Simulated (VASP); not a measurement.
A run of VASP 6.6.1:

The input INCAR:

```
PREC     = Accurate       # precision mode
ENCUT    = 520            # plane-wave cutoff, eV
EDIFF    = 1E-6           # SCF threshold, eV
ISMEAR   = -1             # smearing method
SIGMA    = 0.02           # smearing width, eV
LREAL    = False          # projectors in reciprocal space
LASPH    = True           # aspherical terms in the spheres
NELM     = 120            # most SCF steps
ALGO     = Normal         # electronic algorithm
ISIF     = 2              # what is computed and relaxed
LWAVE    = False          # write WAVECAR
LCHARG   = False          # write CHGCAR
GGA      = PE             # functional
NBANDS   = 52             # bands
GGA_COMPAT= False
```

The input KPOINTS:

```
regular mesh
0
Gamma
  1 1 1
```

POSCAR

```
CaH12Cl2O6
1.0
    6.2658270000      0.0000000000      0.0000000000
    0.0000000000      6.2658270000      0.0000000000
    0.0000000000      0.0000000000      6.2658270000
O H Ca Cl
6 12 1 2
Direct
   -0.0018034331      0.3412797704      0.5220859114
    0.7320182954      0.4001546803      0.8706272931
    0.8164125821      0.7715661476      0.5406309494
    0.1176381027      0.1931109812      0.1395984919
    0.1170635576      0.7034665975      0.8643711357
    0.7283954696      0.8423947868      0.1377631396
    0.1484081830      0.3109246393      0.5423705442
   -0.0975449849      0.3315284638      0.6420700731
    0.6644294520      0.5407905453      0.8676109315
    0.6109169628      0.3020191908      0.8978383859
    0.7280443587      0.9028177765      0.5313424708
    0.8558008384      0.7586229240      0.6937152909
    0.2052402660      0.2012663292     -0.0002074746
    0.1050619495      0.0423726988      0.1687885733
    0.1441310142      0.6617163225      0.7194261827
    0.2181036917      0.8325796419      0.8874965747
    0.6672862178      0.9396205800      0.0270674565
    0.5873127362      0.8198119737      0.2118794534
    0.9540161259      0.5384764054      0.2252695454
    0.4308290031      1.0429748539      0.7723960460
    0.3347842192      0.7401417243      0.3496266335
```

Potentials or basis: VASP PAW PBE potentials, release 64 (O, H, Ca_sv, Cl).

The run is started by

```bash
$ cat potpaw_PBE.64/O/POTCAR potpaw_PBE.64/H/POTCAR potpaw_PBE.64/Ca_sv/POTCAR potpaw_PBE.64/Cl/POTCAR > POTCAR
$ mpirun -np 1 vasp_gam > vasp.out
```

Hardware: 1 thread of Intel Xeon 8481C, with other jobs on the host.

Task: Estimate the wall time of this run.

Result: Wall time 24 s on 1 thread of Intel Xeon 8481C (shared host), peak memory 0.31 GiB. Counts: scf iterations 15, k points 1.
